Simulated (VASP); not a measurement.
WSe2 (r.ap), 3 atoms in the cell. The cell holds a slab with vacuum, 3 atoms: a = 3.268 Å, b = 3.268 Å, c = 24.760 Å, α = 90.00°, β = 90.00°, γ = 120.00°. 

```yaml
Program: VASP 6.6.1
Task: single point
Functional: PBEsol
Potentials_or_basis: VASP PAW PBE potentials, release 64 (Se, W_sv)
Cutoff: 400 eV
k_mesh: 12 × 12 × 1
Occupations: gaussian, width 0.04 eV
Spin: no spin polarisation
Dipole_correction: yes
Further_INCAR_settings: ALGO = Normal; EDIFF = 1e-06; NBANDS = 20; NELMDL = -8
```

Potentials or basis: VASP PAW PBE potentials, release 64 (Se, W_sv).

The run is started by

```bash
$ cat potpaw_PBE.64/Se/POTCAR potpaw_PBE.64/W_sv/POTCAR > POTCAR
$ mpirun -np 1 vasp_std > vasp.out
```

Hardware: 1 thread of Intel(R) Xeon(R) 6975P-C (Granite Rapids), with other jobs on the host.

Question: How long does it take, and how much memory?

Answer: It took 63 s on 1 thread of Intel(R) Xeon(R) 6975P-C (Granite Rapids), on a shared host, peak memory 0.29 GiB. Counts: scf iterations 25, k points 19.
